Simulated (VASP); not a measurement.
A run of VASP 6.6.1 is set up as follows.

File INCAR:

```
ALGO = Normal
EDIFF = 1E-6
ENCUT = 520
GGA = PS
ISIF = 2
ISMEAR = 0
LASPH = True
LCHARG = False
LREAL = False
LWAVE = False
NBANDS = 20
NELM = 60
PREC = Accurate
SIGMA = 0.05
```

File KPOINTS:

```
k-points
0
Gamma
  12 12 12
```

Contents of POSCAR:

```
WS2
1.0
    1.4526803535      0.8387053932      6.6563964000
   -1.4526803535      0.8387053932      6.6563964000
    0.0000000000     -1.6774107863      6.6563964000
W S
1 2
Direct
    0.0000000000      0.0000000000      0.0000000000
    0.7503000000      0.7503000000      0.7503000000
    0.5810000000      0.5810000000      0.5810000000
```

Potentials or basis: VASP PAW PBE potentials, release 64 (W_sv, S).

Command:

```console
$ cat potpaw_PBE.64/W_sv/POTCAR potpaw_PBE.64/S/POTCAR > POTCAR
$ mpirun -np 1 vasp_std > vasp.out
```

Problem. What does it give for the largest force?

Solution. 0.893 eV/Å.

Problem. What does it give for the pressure?

Solution. 16.6 GPa.

Problem. Estimate the band gap on the k mesh.

Solution. 1.03 eV (least direct gap 1.75 eV).

Stress tensor (GPa, compression positive):
```
27.90  0.00  0.00
 0.00 27.90  0.00
 0.00  0.00 -5.96
```

Caveat: the cell differs from its parent crystal (strain -0.080 along x and y, +0.080 along z); the stress differs along the axes, from -6 to 28 GPa; the PAW data sets were made with another functional, which shifts forces and pressure a little; spin-orbit coupling is left out, which moves the levels of the heavy elements. A k mesh can miss the band edges.

Timing: the PBEsol single point behind this (3 atoms in its input) took 6 min (wall time) on one MPI rank of Intel Xeon 6975P-C (Granite Rapids). The host was shared with other jobs.
